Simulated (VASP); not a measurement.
# Sc3Al (P4/mmm) in VASP: single point with PBE

Aim: the single point of Sc3Al with PBE.

All numbers are computed with VASP 6.6.1; they aren't measurements. Logs are shortened: lines on timing, memory, paths and dates and some standing lists are left out, and cuts for length are marked.

## 1. The cell of the first run

It takes space group P4/mmm (No. 123, tetragonal). Conventional cell: a = 3.286 Å, b = 3.286 Å, c = 6.573 Å, α = 90.00°, β = 90.00°, γ = 90.00°. Sc (site symmetry 4mm) has 10 Sc at 2.85 to 3.29 Å and 4 Al at 2.85 Å within 3.7 Å. Sc (site symmetry 4/mmm) has 12 Sc at 2.85 to 3.29 Å and 2 Al at 3.29 Å within 3.7 Å. Within 3.7 Å of Al (site symmetry 4/mmm) lie 10 Sc at 2.85 to 3.29 Å and 4 Al at 3.29 Å.

## 2. Single point, PBE

Input file INCAR:

```
SYSTEM = Sc3Al
PREC     = Accurate       ! precision mode
ENCUT    = 520            ! plane-wave cutoff, eV
EDIFF    = 1E-7           ! SCF threshold, eV
ISMEAR   = 0              ! smearing method
SIGMA    = 0.1            ! smearing width, eV
LREAL    = .False.        ! projectors in reciprocal space
LASPH    = .True.         ! aspherical terms in the spheres
NELM     = 100            ! most SCF steps
ALGO     = Fast           ! electronic algorithm
ISIF     = 2              ! what is computed and relaxed
LWAVE    = .False.        ! write WAVECAR
LCHARG   = .False.        ! write CHGCAR
GGA      = PE             ! functional
NBANDS   = 26             ! bands
```

Input file KPOINTS:

```
regular mesh
0
Gamma
  6 6 4
  0 0 0
```

Input file POSCAR:

```
Sc3Al
1.0
    3.2862901500      0.0000000000      0.0000000000
    0.0000000000      3.2862901500      0.0000000000
    0.0000000000      0.0000000000      6.5725803000
Sc Al
3 1
Direct
    0.0000000000      0.0000000000      0.7500000000
    0.5000000000      0.5000000000      0.0000000000
    0.0000000000      0.0000000000      0.2500000000
    0.5000000000      0.5000000000      0.5000000000
```

Potentials or basis: VASP PAW PBE potentials, release 64 (Sc_sv, Al).

Run with:

```bash
$ cat potpaw_PBE.64/Sc_sv/POTCAR potpaw_PBE.64/Al/POTCAR > POTCAR
$ mpirun -np 1 vasp_std > vasp.out
```

OUTCAR:

```text
SYSTEM = Sc3Al
   PREC = Accurate
   ENCUT = 520
   EDIFF = 1E-7
   ISMEAR = 0
   LREAL = .False.
   LASPH = .True.
   NELM = 100
   ISIF = 2
   GGA = PE

 ion  position               nearest neighbor table
   1  0.000  0.000  0.750-   2 2.85   4 2.85   2 2.85   4 2.85   2 2.85   4 2.85   2 2.85   4 2.85
                             3 3.29   3 3.29
   2  0.500  0.500  0.000-   1 2.85   3 2.85   1 2.85   3 2.85   1 2.85   3 2.85   1 2.85   3 2.85
                             4 3.29   4 3.29
   3  0.000  0.000  0.250-   2 2.85   4 2.85   2 2.85   4 2.85   2 2.85   4 2.85   2 2.85   4 2.85
                             1 3.29   1 3.29
   4  0.500  0.500  0.500-   1 2.85   3 2.85   1 2.85   3 2.85   1 2.85   3 2.85   1 2.85   3 2.85
                             2 3.29   2 3.29

  LATTYP: Found a simple tetragonal cell.
 ALAT       =     3.2862901500
 C/A-ratio  =     2.0000000000

  Lattice vectors:

 A1 = (   3.2862901500,   0.0000000000,   0.0000000000)
 A2 = (   0.0000000000,   3.2862901500,   0.0000000000)
 A3 = (   0.0000000000,   0.0000000000,   6.5725803000)

Analysis of symmetry for initial positions (statically):
=====================================================================
 Subroutine PRICEL returns:
 Original cell was already a primitive cell.

 Routine SETGRP: Setting up the symmetry group for a
 simple tetragonal supercell.

 Subroutine GETGRP returns: Found 16 space group operations
 (whereof 16 operations were pure point group operations)
 out of a pool of 16 trial point group operations.

The static configuration has the point symmetry D_4h.

Analysis of symmetry for dynamics (positions and initial velocities):
=====================================================================
 Subroutine PRICEL returns:
 Original cell was already a primitive cell.

 Routine SETGRP: Setting up the symmetry group for a
 simple tetragonal supercell.

 Subroutine GETGRP returns: Found 16 space group operations
 (whereof 16 operations were pure point group operations)
 out of a pool of 16 trial point group operations.

The dynamic configuration has the point symmetry D_4h.

 Subroutine INISYM returns: Found 16 space group operations
 (whereof 16 operations are pure point group operations),
 and found     1 'primitive' translations

[... 97 lines left out ...]
   NELM   =    100;   NELMIN=  2; NELMDL= -5     # of ELM steps
   EDIFF  = 0.1E-06   stopping-criterion for ELM
   LREAL  =      F    real-space projection
   EDIFFG = 0.1E-05   stopping-criterion for IOM
   NSW    =      0    number of steps for IOM
   IBRION =     -1    ionic relax: 0-MD 1-quasi-New 2-CG
   NFREE  =      0    steps in history (QN), initial steepest desc. (CG)
   ISIF   =      2    stress and relaxation
   ISYM   =      2    0-nonsym 1-usesym 2-fastsym
   POTIM  = 0.5000    time-step for ionic-motion
   TEBEG  =    0.0;   TEEND  =   0.0 temperature during run
   PSTRESS=    0.0 pullay stress
   NELECT =      36.0000    total number of electrons
   NUPDOWN=      -1.0000    fix difference up-down
   EMIN   =  10.00;   EMAX   =-10.00  energy-range for DOS
   EFERMI =   0.00;   METHOD = LEGACY
   ISMEAR =     0;   SIGMA  =   0.10  broadening in eV -4-tet -1-fermi 0-gaus
   EFERMI_NEDOS =   21; number of points for ismear=-14 and -15
   IALGO  =     68    algorithm
   IMIX   =      4    mixing-type and parameters
     AMIX     =   0.40;   BMIX     =  1.00
     AMIX_MAG =   1.60;   BMIX_MAG =  1.00
  volume/ion in A,a.u.               =      17.75       119.75
  Fermi-wavevector in a.u.,A,eV,Ry     =   1.305549  2.467129 23.190553  1.704458
  Thomas-Fermi vector in A             =   2.436410
   LORBIT       =      0    0 simple, 1 ext, 2 COOP (PROOUT), +10 PAW based schemes
   GGA     = PE    functional components
   LHFCALC =     F    Hartree Fock is set to
   AEXX    =    0.0000 exact exchange contribution
   IVDW    =     0    specifies the selected vdW correction
   LEPSILON=     F    determine dielectric tensor
   LRPA    =     F    only Hartree local field effects (RPA)
 non-spin polarized calculation
 RMM-DIIS sequential band-by-band and
 Gauss-broadening in eV      SIGMA  =   0.10
  energy-cutoff  :      520.00
  volume of cell :       70.98
 maximum number of plane-waves:      1936
   NGX = 13   NGY = 13   NGZ = 25

 number of electron      35.9999982 magnetization

 Free energy of the ion-electron system (eV)
  ---------------------------------------------------
  ext. energy  EPLUGINS =         0.00000000
  ---------------------------------------------------
  free energy    TOTEN  =       -22.04626665 eV

  energy without entropy =      -22.01944708  energy(sigma->0) =      -22.03285686

 E-fermi :   6.1019     XC(G=0): -10.9556

 val. band max:        6.0792706994   @ k =   0.1667   0.1667   0.0000
 cond. band min:       6.1205617258   @ k =   0.5000   0.5000   0.0000
 fundamental gap:      0.0412910264
 Fermi energy:         6.1019485717

 k-point     1 :       0.0000    0.0000    0.0000
  band No.  band energies     occupation
      1     -42.7440      2.00000
      2     -42.6425      2.00000
      3     -42.4167      2.00000
      4     -21.5132      2.00000
      5     -21.4813      2.00000
      6     -21.4632      2.00000
[... 685 lines left out ...]
     25       9.1320      0.00000
     26       9.1611      0.00000

 [... further k-points ...]

------------------------ aborting loop because EDIFF is reached ----------------------------------------

  FORCE on cell =-STRESS in cart. coord.  units (eV):
  Direction    XX          YY          ZZ          XY          YZ          ZX
  --------------------------------------------------------------------------------------
  -------------------------------------------------------------------------------------
  Total        8.3558346      8.3558346     10.4034516      0.0000000      0.0000000     -0.0000000
  in kB      188.6047844    188.6047844    234.8228324      0.0000000      0.0000000     -0.0000000
  external PRESSURE =     204.0108004 kB  Pullay stress =       0.0000000 kB

 VOLUME and BASIS-vectors are now :
 -----------------------------------------------------------------------------
  energy-cutoff  :      520.00
  volume of cell :       70.98
      direct lattice vectors                 reciprocal lattice vectors
     3.286290150  0.000000000  0.000000000     0.304294495  0.000000000  0.000000000
     0.000000000  3.286290150  0.000000000     0.000000000  0.304294495  0.000000000
     0.000000000  0.000000000  6.572580300     0.000000000  0.000000000  0.152147247

 POSITION                                       TOTAL-FORCE (eV/Angst)
 -----------------------------------------------------------------------------------
      0.00000      0.00000      4.92944        -0.000000      0.000000     -1.008701
      1.64315      1.64315      0.00000         0.000000      0.000000      0.000000
      0.00000      0.00000      1.64315        -0.000000      0.000000      1.008701
      1.64315      1.64315      3.28629         0.000000      0.000000      0.000000
 -----------------------------------------------------------------------------------
    total drift:                                0.000000     -0.000000     -0.000000

  FREE ENERGIE OF THE ION-ELECTRON SYSTEM (eV)
  ---------------------------------------------------
  free  energy   TOTEN  =       -22.0462666473 eV

  energy  without entropy=      -22.0194470814  energy(sigma->0) =      -22.03285686
```

OSZICAR:

```text
N       E                     dE             d eps       ncg     rms          rms(c)
DAV:   1     0.631223145835E+03    0.63122E+03   -0.16653E+04  1568   0.149E+03
DAV:   2     0.124932302276E+02   -0.61873E+03   -0.60897E+03  2032   0.636E+02
DAV:   3    -0.229240190366E+02   -0.35417E+02   -0.34669E+02  2532   0.201E+02
DAV:   4    -0.240142049939E+02   -0.10902E+01   -0.10560E+01  2592   0.337E+01
DAV:   5    -0.240355569186E+02   -0.21352E-01   -0.21317E-01  2584   0.574E+00    0.136E+01
RMM:   6    -0.220689108656E+02    0.19666E+01   -0.29849E+00  1676   0.202E+01    0.452E+00
RMM:   7    -0.221232447188E+02   -0.54334E-01   -0.56065E+00  2110   0.142E+01    0.177E+00
RMM:   8    -0.220629261132E+02    0.60319E-01   -0.35673E-01  1934   0.597E+00    0.126E+00
RMM:   9    -0.220508447331E+02    0.12081E-01   -0.11678E-01  2127   0.232E+00    0.871E-01
RMM:  10    -0.220478749247E+02    0.29698E-02   -0.25242E-02  2454   0.101E+00    0.258E-01
RMM:  11    -0.220460380745E+02    0.18369E-02   -0.61287E-03  2002   0.823E-01    0.115E-01
RMM:  12    -0.220462398883E+02   -0.20181E-03   -0.31696E-03  2409   0.344E-01    0.591E-02
RMM:  13    -0.220462590688E+02   -0.19180E-04   -0.40082E-04  2533   0.122E-01    0.151E-02
RMM:  14    -0.220462663097E+02   -0.72409E-05   -0.93620E-05  2537   0.546E-02    0.113E-02
RMM:  15    -0.220462653648E+02    0.94491E-06   -0.22388E-05  2308   0.296E-02    0.713E-03
RMM:  16    -0.220462664555E+02   -0.10907E-05   -0.13025E-05  2292   0.207E-02    0.186E-03
RMM:  17    -0.220462666103E+02   -0.15472E-06   -0.21844E-06  2122   0.100E-02    0.148E-03
RMM:  18    -0.220462666473E+02   -0.37045E-07   -0.87728E-07  1660   0.690E-03
   1 F= -.22046267E+02 E0= -.22032857E+02  d E =-.268196E-01
```

stdout:

```text
POSCAR found type information on POSCAR ScAl
 POSCAR found :  2 types and       4 ions
 scaLAPACK will be used
 LDA part: xc-table for (Slater+PW92), standard interpolation
 POSCAR, INCAR and KPOINTS ok, starting setup
 FFT: planning ... GRIDC
 FFT: planning ... GRID_SOFT
 FFT: planning ... GRID
 WAVECAR not read
 entering main loop
```

Run time: 2 min. Hardware: 1 thread of AMD EPYC 7R13, shared host; peak memory 0.16 GiB.

What came out:

| Property | Result |
| --- | --- |
| Free energy | -22.0463 eV |
| Pressure | 20.4 GPa |
| Largest force | 1.009 eV/Å |
| Band gap on the k mesh | zero (bands 18 and 19 overlap by 0.67 eV) |

Forces in eV/Å, atoms in the order of the input:
```
Sc   0.000  0.000 -1.009
Sc   0.000  0.000  0.000
Sc   0.000  0.000  1.009
Al   0.000  0.000  0.000
```

Caveat: the cell stands under pressure; forces of over 1 eV/Å act on the atoms, so gaps and moduli don't describe the material at rest.

The gap in the log of VASP goes by the Fermi energy; the results here count the filled bands.